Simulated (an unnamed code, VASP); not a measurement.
This is a calculation of BAs for VASP 6.6.1.

Contents of POSCAR:

```
BAs
1.0
    0.0000000000      2.4199312360      2.4199312360
    2.4199312360      0.0000000000      2.4199312360
    2.4199312360      2.4199312360      0.0000000000
As B
1 1
Direct
    0.7500000000      0.7500000000      0.7500000000
    0.0000000000      0.0000000000      0.0000000000
```

File INCAR.step1:

```
SYSTEM = BAs
ALGO     = Normal         ! electronic algorithm
EDIFF    = 1E-5           ! SCF threshold, eV
ENCUT    = 520            ! plane-wave cutoff, eV
GGA      = PE             ! functional
ISIF     = 2              ! what is computed and relaxed
ISMEAR   = -1             ! smearing method
LASPH    = .TRUE.         ! aspherical terms in the spheres
LCHARG   = .FALSE.        ! write CHGCAR
LREAL    = .FALSE.        ! projectors in reciprocal space
LWAVE    = .TRUE.         ! write WAVECAR
NBANDS   = 11             ! bands
NELM     = 60             ! most SCF steps
PREC     = Accurate       ! precision mode
SIGMA    = 0.05           ! smearing width, eV
```

The input INCAR.step2:

```
SYSTEM = BAs
AEXX     = 0.2            ! exact-exchange fraction
AGGAC    = 0.81         
AGGAX    = 0.72         
ALDAC    = 0.19         
ALGO     = Normal         ! electronic algorithm
EDIFF    = 1E-6           ! SCF threshold, eV
ENCUT    = 520            ! plane-wave cutoff, eV
GGA      = B3             ! functional
ISIF     = 2              ! what is computed and relaxed
ISMEAR   = -1             ! smearing method
ISTART   = 1            
LASPH    = .TRUE.         ! aspherical terms in the spheres
LCHARG   = .FALSE.        ! write CHGCAR
LHFCALC  = .TRUE.         ! exact exchange
LREAL    = .FALSE.        ! projectors in reciprocal space
LWAVE    = .FALSE.        ! write WAVECAR
NBANDS   = 11             ! bands
NELM     = 60             ! most SCF steps
PREC     = Accurate       ! precision mode
PRECFOCK = Normal       
SIGMA    = 0.05           ! smearing width, eV
```

KPOINTS

```
k-points
0
G
  5 5 5
  0 0 0
```

Potentials or basis: VASP PAW PBE potentials, release 64 (As, B).

Command:

```bash
$ cat potpaw_PBE.64/As/POTCAR potpaw_PBE.64/B/POTCAR > POTCAR
$ cp INCAR.step1 INCAR
$ mpirun -np 1 vasp_std > vasp.out
$ cp INCAR.step2 INCAR
$ mpirun -np 1 vasp_std > vasp.out
```

Question: Translate it to the unnamed code. Potentials there: unnamed-code PAW.

Answer: As run (the cutoff follows the program's own potentials):

File input.yaml:

```yaml
crystal:
  lattice:
    - [0.0, 2.419931236, 2.419931236]
    - [2.419931236, 0.0, 2.419931236]
    - [2.419931236, 2.419931236, 0.0]
  atoms:
    - { symbol: As, position: [0.75, 0.75, 0.75] }
    - { symbol: B, position: [0.0, 0.0, 0.0] }
hamiltonian:
  xc: b3lyp
  pseudopotentials: { kind: paw }
kpoints:
  mp_grid: { grid: [5, 5, 5] }
scf:
  occupations: { method: fermi_dirac, width: 0.05 }
output:
  forces: true
  stress: true
  eigenvalues: true
```

Potentials or basis: unnamed-code PAW.

The run is started by

```bash
$ dft run input.yaml --threads 2 --pin off --max-ram 5632MiB --backend cpu --events-out ev --progress --plain --runs-dir out
```

Both were run:

|  | VASP | unnamed code | unnamed code less VASP |
| --- | --- | --- | --- |
| gap on the k mesh at the Fermi level (eV) | 2.56 | 2.52 | -0.037 |
| least direct gap on the mesh (eV) | 4.59 | 4.55 | -0.035 |
| pressure (GPa) | -1.1 | -1.3 | -0.19 |

VASP's potentials were made for PBE, not for B3LYP. The functional is the same, so the differences come from potentials, cutoffs and numerics. VASP's potentials hold 8 valence electrons a cell and the unnamed code's 18, so a difference there can come from the potentials and not from the codes.

The k mesh is coarse, so the values compare programs but aren't converged. Noted on the unnamed code's run: odd divisions of the mesh miss points on the zone boundary, where band edges often lie, so the gap on the mesh can be too wide.

Run times:

|  | VASP | unnamed code |
| --- | --- | --- |
| wall time | not given | 24 s |
| run on | 1 core | 2 threads |
| processor | AMD EPYC 7R43 (Zen 3) | Intel Xeon at 2.5 GHz (Skylake/Cascade Lake) |
| launch command | `mpirun -np 1 vasp_std > vasp.out` | `dft run input.yaml --threads 2 --pin off --max-ram 5632MiB --backend cpu --events-out ev --progress --plain --runs-dir out` |

Each run was timed once on a host shared with other jobs, which can slow it. A time includes anything else that the run computed. The unnamed code was a development build.
